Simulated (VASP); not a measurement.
The system is Ga4As3P.

```xyz
8
Lattice="5.6115 0.0000 0.0000 0.0000 5.6115 0.0000 0.0000 0.0000 5.6115" Properties=species:S:1:pos:R:3 pbc="T T T"
P     0.0000    0.0000    0.0000
Ga    4.2330    4.2330    4.2330
Ga    1.3785    1.3785    4.2330
Ga    1.3785    4.2330    1.3785
Ga    4.2330    1.3785    1.3785
As    2.8058    2.8058    0.0000
As    2.8058    0.0000    2.8058
As    0.0000    2.8058    2.8058
```

Base run:

```yaml
Program: VASP 6.6.1
Functional: PBE
Potentials_or_basis: VASP PAW PBE potentials, release 64 (P, Ga_d, As)
Cutoff: 520 eV
k_mesh: 4 × 4 × 4
Occupations: fermi-dirac, width 0.02 eV
Spin: no spin polarisation
```

Its results: band gap on the k mesh 0.78 eV; pressure 2.8 GPa.

Task: The run is repeated on the same cell with these changes: functional from PBE to r2SCAN; occupations from fermi-dirac, width 0.02 eV to gaussian, width 0.01 eV. What comes out?

Result: Band gap on the k mesh 1.26 eV; pressure 0.1 GPa.

Caveats: semilocal functionals underestimate gaps, and a narrow one can read as zero (at least some runs); the PAW data sets were made with another functional, which shifts forces and pressure a little (at least some runs).

A k mesh can miss the band edges.

Wall-clock times with 8 atoms in the input: PBE single point, 47 s; r2SCAN single point, 2.9 min. They ran on one MPI rank of Intel Xeon 6975P-C (Granite Rapids). Launch command: `mpirun -np 1 vasp_std > vasp.out`. The times give a sense of scale, and aren't a controlled comparison. The hosts were shared with other jobs, which can slow a run.
